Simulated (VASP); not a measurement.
A run of VASP 6.6.1 is set up as follows.

INCAR

```
SYSTEM = BaTlN
PREC     = Accurate       ! precision mode
ENCUT    = 600            ! plane-wave cutoff, eV
EDIFF    = 1E-7           ! SCF threshold, eV
ISMEAR   = 0              ! smearing method
SIGMA    = 0.15           ! smearing width, eV
LREAL    = .FALSE.        ! projectors in reciprocal space
LASPH    = .TRUE.         ! aspherical terms in the spheres
NELM     = 120            ! most SCF steps
ALGO     = Normal         ! electronic algorithm
ISIF     = 3              ! what is computed and relaxed
LWAVE    = .FALSE.        ! write WAVECAR
LCHARG   = .FALSE.        ! write CHGCAR
GGA      = PE             ! functional
IBRION   = 2              ! ionic algorithm
NSW      = 36             ! ionic steps
EDIFFG   = -0.08          ! ionic threshold
GGA_COMPAT= .FALSE.      
NELMIN   = 4
```

The input KPOINTS:

```
regular mesh
0
G
  4 4 2
  0 0 0
```

The input POSCAR:

```
BaTlN
1.0
    2.7204844100     -2.7329929800      0.0000000000
    2.7204844100      2.7329929800      0.0000000000
    0.0000000000      0.0000000000      6.3179309300
Ba Tl N
1 1 1
Direct
    0.5000000000      0.5000000000      0.0000000000
    0.5000000000      0.5000000000      0.5000000000
    0.0000000000      0.0000000000      0.0000000000
```

Potentials or basis: VASP PAW PBE potentials, release 64 (Ba_sv, Tl_d, N).

The run is started by

```console
$ cat potpaw_PBE.64/Ba_sv/POTCAR potpaw_PBE.64/Tl_d/POTCAR potpaw_PBE.64/N/POTCAR > POTCAR
$ mpirun -np 1 vasp_std > vasp.out
```

**Question.** What does it give for the band gap on the k mesh?

**Answer.** Zero (bands 14 and 15 overlap by 1.58 eV).

**Question.** Predict the space group after relaxing (to 0.1 Å).

**Answer.** P4/mmm (No. 123).

Stress tensor (GPa, compression positive):
```
-0.11  0.00  0.00
 0.00  0.21  0.00
 0.00  0.00  0.02
```

Caveat: the k points lie up to 0.43 Å⁻¹ apart in the final cell, too coarse for converged energies and pressures of a metal; a cell axis changed by over 15 % at a fixed basis, so the end point is rough; spin-orbit coupling is left out, which moves the levels of the heavy elements.

The PBE cell relaxation behind this (3 atoms in its input) took 2.5 min on one MPI rank of Intel Xeon 8481C. The host was shared, so the time is rough.
